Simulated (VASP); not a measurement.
HfH3: single point with PBEsol

Crystal: HfH3.

```
Hf H
1.0
    -1.51737    1.51271    3.06452
     1.50010   -1.52301    3.06101
     1.54683    1.55246   -3.06970
Hf H
1 3
Direct
  0.99757 0.99572 0.99089
  0.73274 0.25752 0.48570
  0.22152 0.72144 0.48195
  0.50363 0.51251 0.97904
```

```json
{
 "Program": "VASP 6.6.1",
 "Task": "single point",
 "Functional": "PBEsol",
 "Potentials or basis": "VASP PAW PBE potentials, release 64 (Hf_pv, H)",
 "Cutoff": "520 eV",
 "k mesh": "10 × 10 × 12",
 "Occupations": "gaussian, width 0.1 eV",
 "Spin": "no spin polarisation"
}
```

```yaml
Pressure: -5.5 GPa
Largest_force: 0.519 eV/Å
Band_gap_on_the_k_mesh: zero (an odd number of electrons rules out a gap without spin polarisation)
```

Forces on the atoms (eV/Å):
```
Hf   0.041 -0.130 -0.145
H   -0.150  0.117  0.062
H    0.102 -0.019  0.509
H    0.007  0.031 -0.425
```

Stress tensor (GPa, compression positive):
```
-2.94 -0.83  0.54
-0.83 -4.47 -0.09
 0.54 -0.09 -9.02
```

Levels at points of the mesh, in eV from the Fermi level:
```tsv
k point	band 2	band 3	band 4	band 5	band 6	band 7	band 8	band 9	band 10	band 11
(0.00, 0.00, 0.00)	-31.33	-31.30	-12.36	-3.90	-2.18	-0.54	0.77	0.88	4.05	6.02
(0.50, 0.00, 0.00)	-31.78	-31.26	-8.25	-6.94	-2.41	-1.93	0.80	2.43	2.99	6.69
(0.00, 0.50, 0.00)	-31.77	-31.29	-8.18	-7.02	-2.34	-1.67	0.69	2.33	3.05	6.83
(0.50, 0.50, 0.00)	-31.85	-31.72	-7.69	-7.09	-4.49	1.07	1.17	3.14	4.98	6.27
(0.00, 0.00, 0.50)	-31.84	-31.71	-7.70	-6.86	-4.78	0.85	1.07	3.31	5.33	6.29
(0.50, 0.00, 0.50)	-31.76	-31.29	-8.38	-6.93	-2.33	-1.55	0.67	2.32	2.99	6.81
(0.00, 0.50, 0.50)	-31.77	-31.26	-8.42	-6.82	-2.47	-1.78	0.78	2.42	2.94	6.67
(0.50, 0.50, 0.50)	-31.37	-31.33	-8.80	-7.66	-5.07	3.38	3.51	3.57	4.41	5.97
```

Wall time 6.9 min on 1 thread of Intel Xeon 8259CL, with other jobs on the host, peak memory 0.36 GiB.

Caveat: the stress differs along the axes, from -9 to -3 GPa; the PAW data sets were made with another functional, which shifts forces and pressure a little; spin-orbit coupling is left out, which moves the levels of the heavy elements; an odd number of electrons without spin polarisation forces a metal; a magnetic or distorted state may lie lower.
